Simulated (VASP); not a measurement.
Input of a VASP 6.6.1 run:

File INCAR:

```
SYSTEM = CoPdO2
PREC     = Accurate       ! precision mode
ENCUT    = 520            ! plane-wave cutoff, eV
EDIFF    = 1E-7           ! SCF threshold, eV
ISMEAR   = -1             ! smearing method
SIGMA    = 0.0187         ! smearing width, eV
LREAL    = .FALSE.        ! projectors in reciprocal space
LASPH    = .TRUE.         ! aspherical terms in the spheres
NELM     = 150            ! most SCF steps
ALGO     = Normal         ! electronic algorithm
ISIF     = 2              ! what is computed and relaxed
LWAVE    = .FALSE.        ! write WAVECAR
LCHARG   = .TRUE.         ! write CHGCAR
ISPIN    = 2              ! spin polarisation
MAGMOM   = 0 0 0 0 0 0 0 0 ! initial moments
LORBIT   = 11             ! projections on sites
LMAXMIX  = 4              ! l up to which the mixer works
LDAU     = .TRUE.         ! DFT+U
LDAUTYPE = 2            
LDAUL    = -1 2 -1        ! shell
LDAUU    = 0 4.91 0       ! U, eV
LDAUJ    = 0 0 0        
LDAUPRINT= 1            
GGA      = PE             ! functional
LELF     = .TRUE.         ! ELF
LVHAR    = .TRUE.       
NBANDS   = 45             ! bands
```

KPOINTS

```
Automatic mesh
0
G
  7 4 7
  0 0 0
```

File POSCAR:

```
CoPdO2
1.0
    1.4231519100      0.8216563800      5.9627313800
   -2.8463038200      1.6433127600     11.9254627600
    0.0000000000     -1.6433127600      5.9627313800
Pd Co O
2 2 4
Direct
    0.0000000000      0.0000000000      0.0000000000
    0.0000000000      0.5000000000      0.0000000000
    0.5000000000      0.2500000000      0.5000000000
    0.5000000000      0.7500000000      0.5000000000
    0.1121500000      0.0560750000      0.1121500000
    0.1121500000      0.5560750000      0.1121500000
    0.8878500000      0.4439250000      0.8878500000
    0.8878500000      0.9439250000      0.8878500000
```

Potentials or basis: VASP PAW PBE potentials, release 64 (Pd, Co, O).

Launch:

```console
$ cat potpaw_PBE.64/Pd/POTCAR potpaw_PBE.64/Co/POTCAR potpaw_PBE.64/O/POTCAR > POTCAR
$ mpirun -np 1 vasp_std > vasp.out
```

Q: What does it give for the largest force?

A: 0.027 eV/Å.

Q: Predict the pressure.

A: 0.8 GPa.

Stress tensor (GPa, compression positive):
```
 1.62 -0.52  0.02
-0.52  1.02 -0.01
 0.02 -0.01 -0.36
```

Caveat: no moment was typed at the start, so none could form.

The PBE+U single point behind this (8 atoms in its input) needed 26 min on one MPI rank of AMD EPYC 9R45 (Zen 5). The host was shared with other jobs.
